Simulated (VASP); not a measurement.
# Zn (P-6m2) in VASP: further runs, part 2 of 2

VASP 6.6.1. The steps go on from the part before.

## 3. Single point, PBE

This run uses another cell than the first one, of 16.63 Å³/atom, 0.842 times its volume.

File INCAR:

```
  ALGO = Normal
  EDIFF = 1E-6
  ENCUT = 500
  GGA = PE
  GGA_COMPAT = False
  ISIF = 2
  ISMEAR = 0
  LASPH = True
  LCHARG = False
  LREAL = False
  LWAVE = False
  NBANDS = 25
  NELM = 120
  PREC = Accurate
  SIGMA = 0.1
```

File KPOINTS:

```
k-points
0
Gamma
  6 6 2
```

File POSCAR:

```
Zn
1.0
    2.5799152111      0.0000000000      0.0000000000
   -1.2899576056      2.2342721124      0.0000000000
    0.0000000000      0.0000000000      8.6546771940
Zn
3
Direct
    0.0000000000      0.0000000000      0.5000000000
    0.6666666667      0.3333333333      0.1879613901
    0.6666666667      0.3333333333      0.8120386099
```

Potentials or basis: VASP PAW PBE potentials, release 64 (Zn).

Run with:

```sh
$ cat potpaw_PBE.64/Zn/POTCAR > POTCAR
$ mpirun -np 1 vasp_std > vasp.out
```

OUTCAR:

```text
EDIFF = 1E-6
   ENCUT = 500
   GGA = PE
   ISIF = 2
   ISMEAR = 0
   LASPH = True
   LREAL = False
   NELM = 120
   PREC = Accurate

 ion  position               nearest neighbor table
   1  0.000  0.000  0.500-
   2  0.667  0.333  0.188-
   3  0.667  0.333  0.812-

  LATTYP: Found a hexagonal cell.
 ALAT       =     2.5799152111
 C/A-ratio  =     3.3546362907

  Lattice vectors:

 A1 = (   2.5799152111,   0.0000000000,   0.0000000000)
 A2 = (  -1.2899576056,   2.2342721124,   0.0000000000)
 A3 = (   0.0000000000,   0.0000000000,   8.6546771940)

Analysis of symmetry for initial positions (statically):
=====================================================================
 Subroutine PRICEL returns:
 Original cell was already a primitive cell.

 Routine SETGRP: Setting up the symmetry group for a
[... 151 lines left out ...]

 Free energy of the ion-electron system (eV)
  ---------------------------------------------------
  ext. energy  EPLUGINS =         0.00000000
  ---------------------------------------------------
  free energy    TOTEN  =        -3.21190462 eV

  energy without entropy =       -3.19956776  energy(sigma->0) =       -3.20573619

 E-fermi :   2.4742     XC(G=0): -10.9915

 val. band max:        2.4194241736   @ k =   0.1667   0.0000   0.0000
 cond. band min:       2.4994721538   @ k =   0.3333   0.1667   0.5000
 fundamental gap:      0.0800479802
 Fermi energy:         2.4741618577

 k-point     1 :       0.0000    0.0000    0.0000
  band No.  band energies     occupation
      1      -7.5616      2.00000
      2      -6.5286      2.00000
      3      -6.4477      2.00000
      4      -5.5100      2.00000
      5      -5.3010      2.00000
      6      -5.3010      2.00000
[... 381 lines left out ...]
     24       7.9173      0.00000
     25       8.5668      0.00000

------------------------ aborting loop because EDIFF is reached ----------------------------------------

  FORCE on cell =-STRESS in cart. coord.  units (eV):
  Direction    XX          YY          ZZ          XY          YZ          ZX
  --------------------------------------------------------------------------------------
  -------------------------------------------------------------------------------------
  Total        0.1358923      0.1358923      0.0011619     -0.0000000      0.0000000      0.0000000
  in kB        4.3642837      4.3642837      0.0373147     -0.0000000      0.0000000      0.0000000
  external PRESSURE =       2.9219607 kB  Pullay stress =       0.0000000 kB

 VOLUME and BASIS-vectors are now :
 -----------------------------------------------------------------------------
  energy-cutoff  :      500.00
  volume of cell :       49.89
      direct lattice vectors                 reciprocal lattice vectors
     2.579915211  0.000000000  0.000000000     0.387609638  0.223786529  0.000000000
    -1.289957606  2.234272112  0.000000000     0.000000000  0.447573057  0.000000000
     0.000000000  0.000000000  8.654677194     0.000000000  0.000000000  0.115544460

 POSITION                                       TOTAL-FORCE (eV/Angst)
 -----------------------------------------------------------------------------------
      0.00000      0.00000      4.32734         0.000000      0.000000      0.000000
      1.28996      0.74476      1.62675         0.000000     -0.000000     -0.006968
      1.28996      0.74476      7.02793        -0.000000     -0.000000      0.006968
 -----------------------------------------------------------------------------------
    total drift:                               -0.000007      0.000004      0.000000

  FREE ENERGIE OF THE ION-ELECTRON SYSTEM (eV)
  ---------------------------------------------------
  free  energy   TOTEN  =        -3.2119046169 eV

  energy  without entropy=       -3.1995677622  energy(sigma->0) =       -3.20573619
```

stdout:

```text
POSCAR found type information on POSCAR Zn
 POSCAR found :  1 types and       3 ions
 scaLAPACK will be used
 LDA part: xc-table for (Slater+PW92), standard interpolation
 POSCAR, INCAR and KPOINTS ok, starting setup
 FFT: planning ... GRIDC
 FFT: planning ... GRID_SOFT
 FFT: planning ... GRID
 WAVECAR not read
 entering main loop
```

Run time: 7.5 s. Hardware: 1 thread of Intel Xeon 6975P-C (Granite Rapids), shared host; peak memory 0.15 GiB.

What came out:

```yaml
Free_energy: -3.2119 eV
Pressure: 0.3 GPa
Largest_force: 0.007 eV/Å
Band_gap_on_the_k_mesh: zero (band 18 reaches 3.99 eV, above the bottom of band 19 at -1.19 eV)
```

Forces in eV/Å, atoms in the order of the input:
```
Zn   0.000  0.000  0.000
Zn   0.000  0.000 -0.007
Zn   0.000  0.000  0.007
```

Stress tensor (GPa, compression positive):
```
0.44 0.00 0.00
0.00 0.44 0.00
0.00 0.00 0.00
```

Levels at points of the mesh, in eV from the Fermi level:
```tsv
k point	band 14	band 15	band 16	band 17	band 18	band 19	band 20	band 21	band 22	band 23
(0.00, 0.00, 0.00)	-7.07	-7.07	-7.04	-7.04	-6.43	-1.03	-0.18	7.98	11.51	19.89
(0.50, 0.00, 0.00)	-6.73	-6.73	-2.18	-1.51	-0.90	0.76	1.22	1.51	6.36	6.54
(0.00, 0.00, 0.50)	-7.06	-7.06	-7.05	-7.05	-4.84	-3.66	3.41	4.45	15.69	17.22
(0.50, 0.00, 0.50)	-6.73	-6.73	-1.99	-1.62	-1.16	0.29	1.61	3.09	3.77	5.76
```

Caveat: the k points lie up to 0.47 Å⁻¹ apart.

## 4. Relaxation of cell and atoms, PBE

File INCAR:

```
PREC     = Accurate       # precision mode
ENCUT    = 500            # plane-wave cutoff, eV
EDIFF    = 1E-7           # SCF threshold, eV
ISMEAR   = 0              # smearing method
SIGMA    = 0.1            # smearing width, eV
LREAL    = False          # projectors in reciprocal space
LASPH    = True           # aspherical terms in the spheres
NELM     = 120            # most SCF steps
ALGO     = Normal         # electronic algorithm
ISIF     = 3              # what is computed and relaxed
LWAVE    = False          # write WAVECAR
LCHARG   = False          # write CHGCAR
GGA      = PE             # functional
IBRION   = 2              # ionic algorithm
NSW      = 90             # ionic steps
EDIFFG   = -0.0325        # ionic threshold
GGA_COMPAT= False        
NELMIN   = 4
```

File KPOINTS:

```
regular mesh
0
Gamma
  6 6 2
```

File POSCAR:

```
Zn
1.0
    2.7656674698      0.0000000000      0.0000000000
   -1.3828337349      2.3951382872      0.0000000000
    0.0000000000      0.0000000000      8.9475997993
Zn
3
Direct
    0.0000000000      0.0000000000      0.5000000000
    0.6666666667      0.3333333333      0.2461803767
    0.6666666667      0.3333333333      0.7538196233
```

Run with:

```sh
$ cat potpaw_PBE.64/Zn/POTCAR > POTCAR
$ mpirun -np 1 vasp_std > vasp.out
```

Wall time 99 s (1 thread of Intel Xeon 6975P-C (Granite Rapids), shared host); peak memory 0.17 GiB.

The run converged. Its results:

| Property | Result |
| --- | --- |
| Free energy | -3.1659 eV |
| Relaxed volume | 19.75 Å³/atom |
| Relaxed cell | a = 2.590 Å, b = 2.590 Å, c = 10.199 Å, α = 90.00°, β = 90.00°, γ = 120.00° |
| Space group after relaxing (to 0.05 Å) | P-6m2 (No. 187) |
| Energy gained by relaxing | 131.3 meV/atom |
| Ionic steps | 14 |
| Pressure after relaxing | 0.0 GPa |
| Largest force after relaxing | 0.020 eV/Å |
| Band gap on the k mesh | zero (band 18 reaches 2.89 eV, above the bottom of band 19 at -1.37 eV) |

Forces in eV/Å, atoms in the order of the input:
```
Zn   0.000  0.000  0.000
Zn   0.000  0.000 -0.020
Zn   0.000  0.000  0.020
```

Step by step:
```tsv
step	energy change (eV)	largest force (eV/Å)	pressure (GPa)	volume (Å³)
1	0.0000	0.2787	-2.61	59.27
2	-0.1293	0.3962	-0.90	56.51
3	0.1381	0.4947	18.65	48.30
4	-0.1988	0.5129	1.58	54.60
5	-0.2104	0.5621	6.77	51.99
6	-0.2244	0.5774	4.04	53.22
7	-0.2877	0.3991	4.89	53.56
8	-0.3010	0.2434	6.02	53.84
9	-0.3795	0.0798	2.19	57.14
10	-0.3929	0.0139	-0.05	59.74
11	-0.3931	0.0060	0.15	59.47
12	-0.3931	0.0024	0.25	59.35
13	-0.3937	0.0077	0.12	59.31
14	-0.3940	0.0198	-0.02	59.25
```

Final structure:
```
CELL_PARAMETERS angstrom
2.59000 0.00000 0.00000
-1.29500 2.24301 0.00000
0.00000 0.00000 10.19921
ATOMIC_POSITIONS crystal
Zn 0.00000 0.00000 0.50000
Zn 0.66667 0.33333 0.23529
Zn 0.66667 0.33333 0.76471
```

Levels at points of the mesh, in eV from the Fermi level:
```tsv
k point	band 15	band 16	band 17	band 18	band 19	band 20	band 21	band 22
(0.00, 0.00, 0.00)	-6.72	-6.71	-6.71	-5.39	-2.00	0.31	5.95	7.04
(0.50, 0.00, 0.00)	-6.36	-1.75	-1.05	-0.86	1.19	1.54	2.41	5.43
(0.00, 0.00, 0.50)	-6.72	-6.71	-6.71	-5.16	-2.61	1.65	3.55	9.86
(0.50, 0.00, 0.50)	-6.36	-1.74	-1.01	-0.92	1.08	1.64	2.67	4.78
```

Caveat: the k points lie up to 0.47 Å⁻¹ apart in the final cell.

## 5. Single point, PBE

This run uses another cell than the first one, of 16.19 Å³/atom, 0.819 times its volume.

File INCAR:

```
SYSTEM = Zn
PREC = Accurate ; ENCUT = 500
EDIFF = 1E-6 ; ISMEAR = 0
SIGMA = 0.1 ; LREAL = .FALSE.
LASPH = .TRUE. ; NELM = 120
ALGO = Normal ; ISIF = 2
LWAVE = .FALSE. ; LCHARG = .TRUE.
GGA = PE ; LELF = .TRUE.
LVHAR = .TRUE. ; NBANDS = 25
GGA_COMPAT = .FALSE.
```

File KPOINTS:

```
Automatic mesh
0
G
  18 18 4
  0 0 0
```

File POSCAR:

```
Zn
1.0
    2.6170052391      0.0000000000      0.0000000000
   -1.3085026196      2.2663930189      0.0000000000
    0.0000000000      0.0000000000      8.1880290525
Zn
3
Direct
    0.0000000000      0.0000000000      0.5000000000
    0.6666666667      0.3333333333      0.1910340013
    0.6666666667      0.3333333333      0.8089659987
```

Run with:

```sh
$ cat potpaw_PBE.64/Zn/POTCAR > POTCAR
$ mpirun -np 1 vasp_std > vasp.out
```

Wall time 41 s (1 thread of Intel Xeon 6975P-C (Granite Rapids), shared host); peak memory 0.22 GiB.

It converged, with:

```
Free energy            : -3.2075 eV
Pressure               : 0.2 GPa
Largest force          : 0.006 eV/Å
Band gap on the k mesh : zero (band 18 reaches 4.26 eV, above the bottom of band 19 at -0.97 eV)
```

Forces on the atoms (eV/Å):
```
Zn   0.000  0.000  0.000
Zn   0.000  0.000 -0.006
Zn   0.000  0.000  0.006
```

Stress tensor (GPa, compression positive):
```
0.33 0.00 0.00
0.00 0.33 0.00
0.00 0.00 0.03
```

Levels at points of the mesh, in eV from the Fermi level:
| k point | band 15 | band 16 | band 17 | band 18 | band 19 | band 20 | band 21 | band 22 |
| --- | --- | --- | --- | --- | --- | --- | --- | --- |
| (0.00, 0.00, 0.00) | -6.92 | -6.90 | -6.90 | -6.19 | -0.24 | 0.82 | 10.19 | 13.42 |
| (0.50, 0.00, 0.00) | -6.64 | -2.29 | -1.63 | -0.81 | 0.78 | 1.20 | 1.65 | 6.97 |
| (0.00, 0.00, 0.50) | -6.94 | -6.92 | -6.92 | -4.07 | -3.47 | 4.82 | 6.03 | 18.27 |
| (0.50, 0.00, 0.50) | -6.64 | -2.05 | -1.66 | -1.26 | 0.08 | 2.11 | 3.56 | 3.76 |

## 6. Relaxation of cell and atoms, PBE

This run uses another cell than the first one, of 16.63 Å³/atom, 0.842 times its volume.

File INCAR:

```
PREC = Accurate ; ENCUT = 500
EDIFF = 1E-7 ; ISMEAR = 0
SIGMA = 0.1 ; LREAL = F
LASPH = T ; NELM = 120
ALGO = Normal ; ISIF = 3
LWAVE = F ; LCHARG = F
GGA = PE ; IBRION = 2
NSW = 90 ; EDIFFG = -0.025
GGA_COMPAT = F ; NELMIN = 4
```

File KPOINTS:

```
Automatic mesh
0
Gamma
  18 18 4
```

File POSCAR:

```
Zn
1.0
    2.5799152111      0.0000000000      0.0000000000
   -1.2899576056      2.2342721124      0.0000000000
    0.0000000000      0.0000000000      8.6546771940
Zn
3
Direct
    0.0000000000      0.0000000000      0.5000000000
    0.6666666667      0.3333333333      0.1879613901
    0.6666666667      0.3333333333      0.8120386099
```

Potentials or basis: VASP PAW PBE potentials, release 64 (Zn).

Run with:

```sh
$ cat potpaw_PBE.64/Zn/POTCAR > POTCAR
$ mpirun -np 1 vasp_std > vasp.out
```

Wall time 3.1 min (1 thread of Intel Xeon 6975P-C (Granite Rapids), shared host); peak memory 0.22 GiB.

It converged, with:

```
Free energy                            : -3.2075 eV
Relaxed volume                         : 16.21 Å³/atom
Relaxed cell                           : a = 2.618 Å, b = 2.618 Å, c = 8.194 Å, α = 90.00°, β = 90.00°, γ = 120.00°
Space group after relaxing (to 0.05 Å) : P-6m2 (No. 187)
Energy gained by relaxing              : 8.9 meV/atom
Ionic steps                            : 6
Pressure after relaxing                : 0.1 GPa
Largest force after relaxing           : 0.014 eV/Å
Band gap on the k mesh                 : zero (band 18 reaches 4.25 eV, above the bottom of band 19 at -0.98 eV)
```

Forces on the atoms (eV/Å):
```
Zn   0.000  0.000  0.000
Zn   0.000  0.000  0.014
Zn   0.000  0.000 -0.014
```

Stress tensor (GPa, compression positive):
```
 0.23  0.00  0.00
 0.00  0.23  0.00
 0.00  0.00 -0.04
```

The path:
```csv
step,energy change (eV),largest force (eV/Å),pressure (GPa),volume (Å³)
1,0.0000,0.0598,0.58,49.89
2,-0.0123,0.0574,-0.70,50.32
3,-0.0144,0.0598,-1.37,50.57
4,-0.0229,0.0418,-0.71,49.67
5,-0.0267,0.0054,0.33,48.42
6,-0.0268,0.0138,0.14,48.63
```

Final structure:
```xyz
3
Lattice="2.6178 0.0000 0.0000 -1.3089 2.2671 0.0000 0.0000 0.0000 8.1939" Properties=species:S:1:pos:R:3 pbc="T T T"
Zn    0.0000    0.0000    4.0970
Zn    1.3089    0.7557    1.5553
Zn    1.3089    0.7557    6.6387
```

Levels at points of the mesh, in eV from the Fermi level:
```tsv
k point	band 15	band 16	band 17	band 18	band 19	band 20	band 21	band 22
(0.00, 0.00, 0.00)	-6.91	-6.90	-6.90	-6.21	-0.23	0.78	10.13	13.42
(0.50, 0.00, 0.00)	-6.63	-2.27	-1.61	-0.79	0.75	1.21	1.62	6.97
(0.00, 0.00, 0.50)	-6.93	-6.92	-6.92	-4.08	-3.48	4.82	5.98	18.28
(0.50, 0.00, 0.50)	-6.63	-2.03	-1.66	-1.24	0.06	2.09	3.55	3.75
```

## 7. The runs side by side

| task | cell | k mesh | gap on the mesh (eV) | pressure (GPa) | relaxed volume (Å³/atom) | largest force (eV/Å) |
| --- | --- | --- | --- | --- | --- | --- |
| single point | a = 2.766, b = 2.766, c = 8.948 Å, angles 90.0, 90.0, 120.0°, 3 atoms | 6 × 6 × 2 | none | -2.7 | - | 0.28 |
| single point | a = 2.580, b = 2.580, c = 8.655 Å, angles 90.0, 90.0, 120.0°, 3 atoms | 6 × 6 × 2 | none | 0.3 | - | 0.01 |
| relaxation of cell and atoms | relaxed from a = 2.766, b = 2.766, c = 8.948 Å, angles 90.0, 90.0, 120.0°, 3 atoms | 6 × 6 × 2 | none | 0.0 | 19.75 | 0.02 |
| single point | a = 2.617, b = 2.617, c = 8.188 Å, angles 90.0, 90.0, 120.0°, 3 atoms | 18 × 18 × 4 | none | 0.2 | - | 0.01 |
| relaxation of cell and atoms | relaxed from a = 2.580, b = 2.580, c = 8.655 Å, angles 90.0, 90.0, 120.0°, 3 atoms | 18 × 18 × 4 | none | 0.1 | 16.21 | 0.01 |

Alike in all rows: level PBE; potentials or basis VASP PAW PBE potentials, release 64 (Zn); no spin polarisation; cutoff (eV) 500; smearing gaussian 0.1 eV.

Caveats: some runs use coarse meshes.

Total energies depend on the potentials used, so only differences within one code and one set of settings carry meaning.
